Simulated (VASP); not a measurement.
# Ca3Zn8P8 (a cell with a defect) in VASP: single point with PBE

Aim: the single point of Ca3Zn8P8 (a cell with a defect) with PBE.

All numbers are computed with VASP 6.6.1; they aren't measurements. Logs are shortened: lines on timing, memory, paths and dates and some standing lists are left out, and cuts for length are marked.

### 1 The cell of the first run

The cell holds a defect, 19 atoms: a = 8.139 Å, b = 8.139 Å, c = 6.890 Å, α = 90.00°, β = 90.00°, γ = 60.00°.

### 2 Single point, PBE

INCAR

```
  PREC = Accurate
  ENCUT = 520
  EDIFF = 1E-6
  ISMEAR = -1
  SIGMA = 0.1
  LREAL = Auto
  LASPH = T
  NELM = 100
  ALGO = Fast
  ISIF = 2
  LWAVE = F
  LCHARG = T
  GGA = PE
  LELF = T
  LVHAR = T
  NBANDS = 98
```

KPOINTS

```
regular mesh
0
Gamma
  2 2 2
```

POSCAR

```
Ca3Zn8P8
1.0
    4.0696161400      7.0487819200      0.0000000000
   -4.0696160000      7.0487818400      0.0000000000
    0.0000000000      0.0000000000      6.8895240000
Zn P Ca
8 8 3
Direct
    0.1661063559      0.1671123534      0.6199053810
    0.3351516712      0.3360844488      0.3630297245
    0.1708137884      0.6647146930      0.6377860067
    0.3351202921      0.8291334980      0.3630407558
    0.6638535271      0.1715940837      0.6377423172
    0.8282373122      0.3359392959      0.3630314663
    0.6637980414      0.6646998692      0.6378446465
    0.8328204463      0.8336527402      0.3809656516
    0.1661894014      0.1670686055      0.2527811791
    0.3300444743      0.3309322844      0.7300266317
    0.1606210272      0.6698430331      0.2707860514
    0.3299955724      0.8393372514      0.7300312765
    0.6689518360      0.1614415681      0.2708216126
    0.8383547052      0.3309066112      0.7300558065
    0.6689376017      0.6697782446      0.2708306118
    0.8328429015      0.8336555375      0.7480756290
   -0.0004846424      0.0003945560      0.0004187517
   -0.0005172299      0.5003587741      0.0004461847
    0.4994947211      0.0003658279      0.0004294927
```

Potentials or basis: VASP PAW PBE potentials, release 64 (Zn, P, Ca_sv).

Launch:

```bash
$ cat potpaw_PBE.64/Zn/POTCAR potpaw_PBE.64/P/POTCAR potpaw_PBE.64/Ca_sv/POTCAR > POTCAR
$ mpirun -np 1 vasp_std > vasp.out
```

OUTCAR:

```text
PREC = Accurate
   ENCUT = 520
   EDIFF = 1E-6
   ISMEAR = -1
   LREAL = Auto
   LASPH = T
   NELM = 100
   ISIF = 2
   GGA = PE

 ion  position               nearest neighbor table
   1  0.166  0.167  0.620-  10 2.43  14 2.43  12 2.43   9 2.53   6 2.97   4 2.97   2 2.97
   2  0.335  0.336  0.363-  11 2.44  13 2.44   9 2.50  10 2.53   1 2.97   3 2.99   5 2.99
   3  0.171  0.665  0.638-  10 2.44  12 2.44  16 2.50  11 2.53   8 2.97   2 2.99   4 2.99
   4  0.335  0.829  0.363-  11 2.44  15 2.44   9 2.50  12 2.53   1 2.97   7 2.99   3 2.99
   5  0.664  0.172  0.638-  10 2.44  14 2.44  16 2.50  13 2.53   8 2.97   2 2.99   6 2.99
   6  0.828  0.336  0.363-  13 2.44  15 2.44   9 2.50  14 2.53   1 2.97   5 2.99   7 2.99
   7  0.664  0.665  0.638-  14 2.44  12 2.44  16 2.50  15 2.53   8 2.97   4 2.99   6 2.99
   8  0.833  0.834  0.381-  15 2.43  13 2.43  11 2.43  16 2.53   5 2.97   3 2.97   7 2.97
   9  0.166  0.167  0.253-   4 2.50   6 2.50   2 2.50   1 2.53  18 2.92  19 2.92  17 2.92
  10  0.330  0.331  0.730-   1 2.43   3 2.44   5 2.44   2 2.53  19 2.98  18 2.98
  11  0.161  0.670  0.271-   8 2.43   2 2.44   4 2.44   3 2.53  17 2.98  18 2.98
  12  0.330  0.839  0.730-   1 2.43   7 2.44   3 2.44   4 2.53  17 2.98  19 2.98
  13  0.669  0.161  0.271-   8 2.43   6 2.44   2 2.44   5 2.53  19 2.98  17 2.98
  14  0.838  0.331  0.730-   1 2.43   7 2.44   5 2.44   6 2.53  17 2.98  18 2.98
  15  0.669  0.670  0.271-   8 2.43   4 2.44   6 2.44   7 2.53  18 2.98  19 2.98
  16  0.833  0.834  0.748-   5 2.50   3 2.50   7 2.50   8 2.53  18 2.92  19 2.92  17 2.92
  17  1.000  0.000  0.000-   9 2.92  16 2.92  12 2.98  14 2.98  11 2.98  13 2.98
  18  0.999  0.500  0.000-   9 2.92  16 2.92  15 2.98  14 2.98  11 2.98  10 2.98
  19  0.499  0.000  0.000-   9 2.92  16 2.92  13 2.98  12 2.98  10 2.98  15 2.98

  LATTYP: Found a hexagonal cell.
 ALAT       =     8.1392321392
 C/A-ratio  =     0.8464587178

  Lattice vectors:

 A1 = (   4.0696160000,  -7.0487818400,   0.0000000000)
 A2 = (   4.0696161400,   7.0487819200,   0.0000000000)
 A3 = (   0.0000000000,   0.0000000000,   6.8895240000)

Analysis of symmetry for initial positions (statically):
=====================================================================
 Subroutine PRICEL returns:
 Original cell was already a primitive cell.

 Routine SETGRP: Setting up the symmetry group for a
 hexagonal supercell.

 Subroutine GETGRP returns: Found  1 space group operations
 (whereof  1 operations were pure point group operations)
 out of a pool of 24 trial point group operations.

The static configuration has the point symmetry C_1 .

Analysis of symmetry for dynamics (positions and initial velocities):
=====================================================================
 Subroutine PRICEL returns:
 Original cell was already a primitive cell.

 Routine SETGRP: Setting up the symmetry group for a
 hexagonal supercell.

 Subroutine GETGRP returns: Found  1 space group operations
 (whereof  1 operations were pure point group operations)
 out of a pool of 24 trial point group operations.

The dynamic configuration has the point symmetry C_1 .

 Subroutine INISYM returns: Found  1 space group operations
 (whereof  1 operations are pure point group operations),
 and found     1 'primitive' translations

----------------------------------------------------------------------------------------

                                     Primitive cell

  volume of cell :     395.2635

  direct lattice vectors                    reciprocal lattice vectors
     4.069616140  7.048781920  0.000000000     0.122861712  0.070934241  0.000000000
    -4.069616000  7.048781840  0.000000000    -0.122861713  0.070934243  0.000000000
     0.000000000  0.000000000  6.889524000     0.000000000  0.000000000  0.145147909

  length of vectors
     8.139232278  8.139232139  6.889524000     0.141868484  0.141868487  0.145147909

  position of ions in fractional coordinates (direct lattice)
     0.166106356  0.167112353  0.619905381
     0.335151671  0.336084449  0.363029725
     0.170813788  0.664714693  0.637786007
     0.335120292  0.829133498  0.363040756
     0.663853527  0.171594084  0.637742317
     0.828237312  0.335939296  0.363031466
[... 11 lines left out ...]
     0.999482770  0.500358774  0.000446185
     0.499494721  0.000365828  0.000429493

  ion indices of the primitive-cell ions
   primitive index   ion index
                 1           1
                 2           2
                 3           3
                 4           4
                 5           5
                 6           6
[... 11 lines left out ...]
                18          18
                19          19

----------------------------------------------------------------------------------------

 KPOINTS: regular mesh

Automatic generation of k-mesh.
 Grid dimensions read from file:
 generate k-points for:    2    2    2

 Generating k-lattice:

  Cartesian coordinates                     Fractional coordinates (reciprocal lattice)
     0.061430856  0.035467120  0.000000000     0.500000000  0.000000000  0.000000000
    -0.061430857  0.035467122  0.000000000    -0.000000000  0.500000000  0.000000000
     0.000000000  0.000000000  0.072573954     0.000000000  0.000000000  0.500000000

  Length of vectors
     0.070934242  0.070934243  0.072573954

  Shift w.r.t. Gamma in fractional coordinates (k-lattice)
     0.000000000  0.000000000  0.000000000

 Subroutine IBZKPT returns following result:
 ===========================================

 Found      8 irreducible k-points:

 Following reciprocal coordinates:
            Coordinates               Weight
  0.000000  0.000000  0.000000      1.000000
  0.500000  0.000000  0.000000      1.000000
  0.500000  0.500000  0.000000      1.000000
 -0.000000  0.500000  0.000000      1.000000
  0.000000  0.000000  0.500000      1.000000
  0.500000  0.000000  0.500000      1.000000
  0.500000  0.500000  0.500000      1.000000
 -0.000000  0.500000  0.500000      1.000000
   k-points           NKPTS =      8   k-points in BZ     NKDIM =      8   number of bands    NBANDS=     98
   number of dos      NEDOS =    301   number of ions     NIONS =     19
   total plane-waves  NPLWV = 221184
   dimension x,y,z NGX =    64 NGY =   64 NGZ =   54
   dimension x,y,z NGXF=   128 NGYF=  128 NGZF=  108
   ions per type =               8   8   3
   NGX,Y,Z   is equivalent  to a cutoff of  13.07, 13.07, 13.03 a.u.
   NGXF,Y,Z  is equivalent  to a cutoff of  26.14, 26.14, 26.06 a.u.
 SYSTEM =  unknown system
   PREC   = accura    normal or accurate (medium, high low for compatibility)
   ISTART =      0    job   : 0-new  1-cont  2-samecut
   ICHARG =      2    charge: 1-file 2-atom 10-const
   ISPIN  =      1    spin polarized calculation?
   LNONCOLLINEAR =      F non collinear calculations
   LSORBIT =      F    spin-orbit coupling
   LASPH  =      T    aspherical Exc in radial PAW
   ENCUT  =  520.0 eV  38.22 Ry    6.18 a.u.  15.13 15.13 12.81*2*pi/ulx,y,z
   NELM   =    100;   NELMIN=  2; NELMDL= -5     # of ELM steps
   EDIFF  = 0.1E-05   stopping-criterion for ELM
   LREAL  =      T    real-space projection
   EDIFFG = 0.1E-04   stopping-criterion for IOM
   NSW    =      0    number of steps for IOM
   IBRION =     -1    ionic relax: 0-MD 1-quasi-New 2-CG
   NFREE  =      0    steps in history (QN), initial steepest desc. (CG)
   ISIF   =      2    stress and relaxation
   ISYM   =      2    0-nonsym 1-usesym 2-fastsym
   POTIM  = 0.5000    time-step for ionic-motion
   TEBEG  =    0.0;   TEEND  =   0.0 temperature during run
   PSTRESS=    0.0 pullay stress
   NELECT =     166.0000    total number of electrons
   NUPDOWN=      -1.0000    fix difference up-down
   EMIN   =  10.00;   EMAX   =-10.00  energy-range for DOS
   EFERMI =   0.00;   METHOD = LEGACY
   ISMEAR =    -1;   SIGMA  =   0.10  broadening in eV -4-tet -1-fermi 0-gaus
   EFERMI_NEDOS =   21; number of points for ismear=-14 and -15
   IALGO  =     68    algorithm
   IMIX   =      4    mixing-type and parameters
     AMIX     =   0.40;   BMIX     =  1.00
     AMIX_MAG =   1.60;   BMIX_MAG =  1.00
  volume/ion in A,a.u.               =      20.80       140.39
  Fermi-wavevector in a.u.,A,eV,Ry     =   1.225976  2.316759 20.449788  1.503017
  Thomas-Fermi vector in A             =   2.360994
   LORBIT       =      0    0 simple, 1 ext, 2 COOP (PROOUT), +10 PAW based schemes
   GGA     = PE    functional components
   LHFCALC =     F    Hartree Fock is set to
   AEXX    =    0.0000 exact exchange contribution
   IVDW    =     0    specifies the selected vdW correction
   LEPSILON=     F    determine dielectric tensor
   LRPA    =     F    only Hartree local field effects (RPA)
 non-spin polarized calculation
 RMM-DIIS sequential band-by-band and
  energy-cutoff  :      520.00
  volume of cell :      395.26
 maximum number of plane-waves:     10682
 NGX is ok and might be reduce to    64
   NGX = 31   NGY = 31   NGZ = 25

 number of electron     166.0000033 magnetization

 Free energy of the ion-electron system (eV)
  ---------------------------------------------------
  ext. energy  EPLUGINS =         0.00000000
  ---------------------------------------------------
  free energy    TOTEN  =       -67.43387710 eV

  energy without entropy =      -67.19430375  energy(sigma->0) =      -67.31409042

 E-fermi :   2.8246     XC(G=0):  -9.6161

 val. band max:        2.7426637395   @ k =   0.5000   0.5000   0.0000
 cond. band min:       2.8312586205   @ k =  -0.0000   0.5000   0.0000
 fundamental gap:      0.0885948810
 Fermi energy:         2.8246398602

 k-point     1 :       0.0000    0.0000    0.0000
  band No.  band energies     occupation
      1     -37.4792      2.00000
      2     -37.4751      2.00000
      3     -37.4736      2.00000
      4     -18.5690      2.00000
      5     -18.5436      2.00000
      6     -18.5326      2.00000
[... 87 lines left out ...]
     94       6.3828      0.00000
     95       6.6241      0.00000

 k-point     2 :       0.5000    0.0000    0.0000
  band No.  band energies     occupation
      1     -37.4773      2.00000
      2     -37.4768      2.00000
      3     -37.4737      2.00000
      4     -18.5506      2.00000
      5     -18.5395      2.00000
      6     -18.5361      2.00000
[... 87 lines left out ...]
     94       6.8792      0.00000
     95       7.0632      0.00000

 k-point     3 :       0.5000    0.5000    0.0000
  band No.  band energies     occupation
      1     -37.4776      2.00000
      2     -37.4765      2.00000
      3     -37.4738      2.00000
      4     -18.5508      2.00000
      5     -18.5392      2.00000
      6     -18.5363      2.00000
[... 87 lines left out ...]
     94       6.8935      0.00000
     95       7.0793      0.00000

 k-point     4 :      -0.0000    0.5000    0.0000
  band No.  band energies     occupation
      1     -37.4782      2.00000
      2     -37.4751      2.00000
      3     -37.4746      2.00000
      4     -18.5516      2.00000
      5     -18.5375      2.00000
      6     -18.5370      2.00000
[... 87 lines left out ...]
     94       6.9154      0.00000
     95       7.0505      0.00000

 k-point     5 :       0.0000    0.0000    0.5000
  band No.  band energies     occupation
      1     -37.4792      2.00000
      2     -37.4751      2.00000
      3     -37.4736      2.00000
      4     -18.5690      2.00000
      5     -18.5438      2.00000
      6     -18.5327      2.00000
[... 87 lines left out ...]
     94       5.8943      0.00000
     95       6.1728      0.00000

 k-point     6 :       0.5000    0.0000    0.5000
  band No.  band energies     occupation
      1     -37.4773      2.00000
      2     -37.4768      2.00000
      3     -37.4737      2.00000
      4     -18.5507      2.00000
      5     -18.5397      2.00000
      6     -18.5362      2.00000
[... 87 lines left out ...]
     94       6.6094      0.00000
     95       6.8516      0.00000

 k-point     7 :       0.5000    0.5000    0.5000
  band No.  band energies     occupation
      1     -37.4776      2.00000
      2     -37.4765      2.00000
      3     -37.4738      2.00000
      4     -18.5509      2.00000
      5     -18.5393      2.00000
      6     -18.5364      2.00000
[... 87 lines left out ...]
     94       6.6111      0.00000
     95       6.8984      0.00000

 k-point     8 :      -0.0000    0.5000    0.5000
  band No.  band energies     occupation
      1     -37.4782      2.00000
      2     -37.4751      2.00000
      3     -37.4746      2.00000
      4     -18.5517      2.00000
      5     -18.5376      2.00000
      6     -18.5372      2.00000
[... 87 lines left out ...]
     94       6.6084      0.00000
     95       6.9034      0.00000
 [bands above 95 left out]

------------------------ aborting loop because EDIFF is reached ----------------------------------------

  FORCE on cell =-STRESS in cart. coord.  units (eV):
  Direction    XX          YY          ZZ          XY          YZ          ZX
  --------------------------------------------------------------------------------------
  -------------------------------------------------------------------------------------
  Total       -6.3745862     -6.3774985     -1.4839652     -0.0024878      0.0010131      0.0013096
  in kB      -25.8390091    -25.8508139     -6.0151654     -0.0100842      0.0041067      0.0053086
  external PRESSURE =     -19.2349961 kB  Pullay stress =       0.0000000 kB

 VOLUME and BASIS-vectors are now :
 -----------------------------------------------------------------------------
  energy-cutoff  :      520.00
  volume of cell :      395.26
      direct lattice vectors                 reciprocal lattice vectors
     4.069616140  7.048781920  0.000000000     0.122861712  0.070934241  0.000000000
    -4.069616000  7.048781840  0.000000000    -0.122861713  0.070934243  0.000000000
     0.000000000  0.000000000  6.889524000     0.000000000  0.000000000  0.145147909

 POSITION                                       TOTAL-FORCE (eV/Angst)
 -----------------------------------------------------------------------------------
     -0.00409      2.34879      4.27085         0.000163     -0.000080     -0.004453
     -0.00380      4.73140      2.50110         0.000800     -0.016709      0.002572
     -2.00999      5.88946      4.39404        -0.014816     -0.008011     -0.002142
     -2.01044      8.20657      2.50118        -0.013016      0.008086      0.002637
      2.00331      5.88889      4.39374         0.014004     -0.007751     -0.001479
      2.00346      8.20603      2.50111         0.012661      0.008989      0.003206
[... 11 lines left out ...]
      2.03124     10.57206      0.00307         0.000546      0.000879     -0.001244
      2.03126      3.52341      0.00296         0.001384      0.000736     -0.001125
 -----------------------------------------------------------------------------------
    total drift:                                0.002336      0.001801      0.004043

  FREE ENERGIE OF THE ION-ELECTRON SYSTEM (eV)
  ---------------------------------------------------
  free  energy   TOTEN  =       -67.4338770983 eV

  energy  without entropy=      -67.1943037496  energy(sigma->0) =      -67.31409042
```

It took 22 min on 1 thread of Intel Xeon Platinum 8559C (Emerald Rapids), shared host; peak memory 0.61 GiB.

Results:

```yaml
Free_energy: -67.4339 eV
Pressure: -1.9 GPa
Largest_force: 0.017 eV/Å
Band_gap_on_the_k_mesh: zero (bands 83 and 84 overlap by 0.79 eV)
```

Forces on the atoms (eV/Å):
```
Zn   0.000  0.000 -0.004
Zn   0.001 -0.017  0.003
Zn  -0.015 -0.008 -0.002
Zn  -0.013  0.008  0.003
Zn   0.014 -0.008 -0.001
Zn   0.013  0.009  0.003
Zn   0.000  0.017 -0.003
Zn   0.000  0.000  0.004
P    0.000 -0.001  0.008
P    0.000  0.008  0.007
P    0.005  0.003 -0.006
P    0.007 -0.004  0.007
P   -0.006  0.005 -0.007
P   -0.007 -0.004  0.005
P    0.000 -0.009 -0.006
P   -0.001  0.001 -0.006
Ca   0.001 -0.001 -0.001
Ca   0.001  0.001 -0.001
Ca   0.001  0.001 -0.001
```

Levels at points of the mesh, in eV from the Fermi level:
```csv
k point,band 81,band 82,band 83,band 84,band 85,band 86
"(0.00, 0.00, 0.00)",-0.38,0.55,0.59,0.59,1.55,1.55
"(0.50, 0.00, 0.00)",-0.33,-0.29,-0.08,0.01,2.08,2.48
"(0.50, 0.50, 0.00)",-0.33,-0.29,-0.08,0.01,2.08,2.48
"(0.00, 0.50, 0.00)",-0.33,-0.29,-0.08,0.01,2.08,2.48
"(0.00, 0.00, 0.50)",-0.21,-0.21,0.07,0.07,1.55,2.25
"(0.50, 0.00, 0.50)",-0.67,-0.51,-0.24,-0.20,2.29,2.60
"(0.50, 0.50, 0.50)",-0.67,-0.51,-0.24,-0.20,2.29,2.60
"(0.00, 0.50, 0.50)",-0.67,-0.51,-0.24,-0.20,2.29,2.60
```

Caveat: the k points lie up to 0.46 Å⁻¹ apart, too coarse for converged energies and pressures of a metal.
